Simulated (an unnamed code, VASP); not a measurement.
# One calculation of Sc, two programs

File INCAR:

```
SYSTEM = Sc
PREC     = Accurate       ! precision mode
ENCUT    = 600            ! plane-wave cutoff, eV
EDIFF    = 1E-6           ! SCF threshold, eV
ISMEAR   = 0              ! smearing method
SIGMA    = 0.1            ! smearing width, eV
LREAL    = .False.        ! projectors in reciprocal space
LASPH    = .True.         ! aspherical terms in the spheres
NELM     = 100            ! most SCF steps
ALGO     = Fast           ! electronic algorithm
ISIF     = 3              ! what is computed and relaxed
LWAVE    = .False.        ! write WAVECAR
LCHARG   = .False.        ! write CHGCAR
GGA      = PS             ! functional
IBRION   = 2              ! ionic algorithm
NSW      = 80             ! ionic steps
EDIFFG   = -0.01          ! ionic threshold
```

The input KPOINTS:

```
Automatic mesh
0
Gamma
  16 16 16
  0 0 0
```

POSCAR

```
Sc
1.0
    0.0000000000      2.2728439560      2.2728439560
    2.2728439560      0.0000000000      2.2728439560
    2.2728439560      2.2728439560      0.0000000000
Sc
1
Direct
    0.0000000000      0.0000000000      0.0000000000
```

Input for the unnamed code:

```yaml
crystal:
  lattice:
    - [0.0, 2.272843956, 2.272843956]
    - [2.272843956, 0.0, 2.272843956]
    - [2.272843956, 2.272843956, 0.0]
  atoms:
    - { symbol: Sc, position: [0.0, 0.0, 0.0] }
basis:
  ecutwfc: 420
kpoints:
  mp_grid: { grid: [16, 16, 16] }
hamiltonian:
  xc: pbesol
scf:
  occupations: { method: gaussian, width: 0.1 }
output:
  forces: true
  stress: true
  eigenvalues: true
relax:
  adjacent_minimum: "off"
  f_tol: 0.01
  max_steps: 60
  cell: { stress_tol: 0.1 }
```

Alike in both runs: task relaxation of cell and atoms; functional PBEsol; k mesh 16 × 16 × 16; occupations gaussian, width 0.1 eV; no spin polarisation.

|  | VASP | unnamed code |
| --- | --- | --- |
| version | VASP 6.6.1 | unnamed code |
| potentials or method | VASP PAW PBE potentials, release 64 (Sc_sv) | scalar-relativistic, plane waves, PAW |
| plane-wave cutoff (eV) | 600 | 420 |
| valence electrons in the cell | 11 | 11 |

|  | VASP | unnamed code | unnamed code less VASP |
| --- | --- | --- | --- |
| gap on the k mesh at the Fermi level, each at its own relaxed structure (eV) | none | none | - |
| relaxed volume (Å³/atom) | 23.63 | 23.59 | -0.040 |
| relaxed length of the cell vector where the two differ most in proportion (Å) | 3.221 | 3.219 | -0.0018 |

VASP's potentials were made for PBE, not for PBEsol. A gap of «none» marks a metal or a gap that the smearing closes.

Cost of the runs:

|  | unnamed code | VASP |
| --- | --- | --- |
| wall time | 2.7 s | not given |
| run on | 1 thread | 1 core |
| processor | AMD EPYC 9R45 (Zen 5) | Intel Xeon 6975P-C (Granite Rapids) |
| launch command | `dft run input.yaml --threads 1 --pin off --max-ram 2560MiB --backend cpu --events-out ev --progress --plain --runs-dir out` | `mpirun -np 1 vasp_std > vasp.out` |

Each run was timed once on a host shared with other jobs, which can slow it. The unnamed code's time covers its whole relaxation, of 3 steps. The unnamed code was a development build.
